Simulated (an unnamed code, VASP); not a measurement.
## One calculation of Te2Pt, two programs

POSCAR

```
Te2Pt
1.0
    4.0381770491      0.0000000000      0.0000000000
   -2.0190885245      3.4971639095      0.0000000000
    0.0000000000      0.0000000000      5.3109615669
Pt Te
1 2
Direct
    0.0000000000      0.0000000000      0.0000000000
    0.3333333333      0.6666666667      0.2568463258
    0.6666666667      0.3333333333      0.7431536742
```

Contents of INCAR.step1:

```
SYSTEM = Te2Pt
ALGO = Normal ; EDIFF = 1E-5
ENCUT = 400 ; GGA = PE
GGA_COMPAT = .False. ; ISIF = 2
ISMEAR = -1 ; LASPH = .True.
LREAL = .False. ; LWAVE = .True.
NBANDS = 18 ; NELM = 120
PREC = Accurate ; SIGMA = 0.02
```

The input INCAR.step2:

```
SYSTEM = Te2Pt
ALGO = Normal ; EDIFF = 1E-6
ENCUT = 400 ; GGA = PE
GGA_COMPAT = .False. ; HFSCREEN = 0.2079
ISIF = 2 ; ISMEAR = -1
ISTART = 1 ; LASPH = .True.
LCHARG = .True. ; LELF = .True.
LHFCALC = .True. ; LREAL = .False.
LVHAR = .True. ; LWAVE = .False.
NBANDS = 18 ; NELM = 120
PREC = Accurate ; PRECFOCK = Normal
SIGMA = 0.02
```

Contents of KPOINTS:

```
k-points
0
Gamma
  6 6 4
  0 0 0
```

Input for the unnamed code:

```yaml
crystal:
  lattice:
    - [4.0381770491, 0.0, 0.0]
    - [-2.0190885245, 3.4971639095, 0.0]
    - [0.0, 0.0, 5.3109615669]
  atoms:
    - { symbol: Pt, position: [0.0, 0.0, 0.0] }
    - { symbol: Te, position: [0.3333333333, 0.6666666667, 0.2568463258] }
    - { symbol: Te, position: [0.6666666667, 0.3333333333, 0.7431536742] }
kpoints:
  mp_grid: { grid: [6, 6, 4] }
hamiltonian:
  xc: hse06
scf:
  occupations: { method: fermi_dirac, width: 0.02 }
  n_extra_bands: 4
output:
  forces: true
  stress: true
  eigenvalues: true
  write_density: true
  write_potential: true
  elf: true
  volumetric_format: npy
```

Alike in both runs: task single point; functional HSE06; k mesh 6 × 6 × 4; occupations fermi-dirac, width 0.02 eV; no spin polarisation.

|  | VASP | unnamed code |
| --- | --- | --- |
| version | VASP 6.6.1 | unnamed code |
| potentials or method | VASP PAW PBE potentials, release 64 (Pt, Te) | plane waves, PAW |
| plane-wave cutoff (eV) | 400 | 420 |
| valence electrons in the cell | 22 | 50 |

```tsv
	VASP	unnamed code	unnamed code less VASP
pressure (GPa)	-1.1	-0.6	+0.51
rms of the force components (eV/Å)	0.110	0.103	-0.0070
```

Atom by atom the forces differ by 0.007 eV/Å (rms over components). VASP's potentials hold 22 valence electrons a cell and the unnamed code's 50, so a difference there can come from the potentials and not from the codes. The unnamed code's warnings: filled band counts differ across k points, stress exchange threshold loose, stress scf threshold loose.

Neither program's run includes spin-orbit coupling.

Cost of the runs:

|  | unnamed code | VASP |
| --- | --- | --- |
| wall time | 19 s | not given |
| run on | 4 threads | 1 core |
| processor | Intel Xeon 6975P-C (Granite Rapids) | Intel Xeon Platinum 8259CL (Skylake/Cascade Lake) |
| launch command | `dft run input.yaml --threads 4 --pin off --max-ram 7372MiB --backend cpu --events-out ev --progress --plain --runs-dir out` | `mpirun -np 1 vasp_std > vasp.out` |

Each run was timed once on a host shared with other jobs, which can slow it. A time includes anything else that the run computed. The unnamed code was a development build. These times show the scale of the cost.
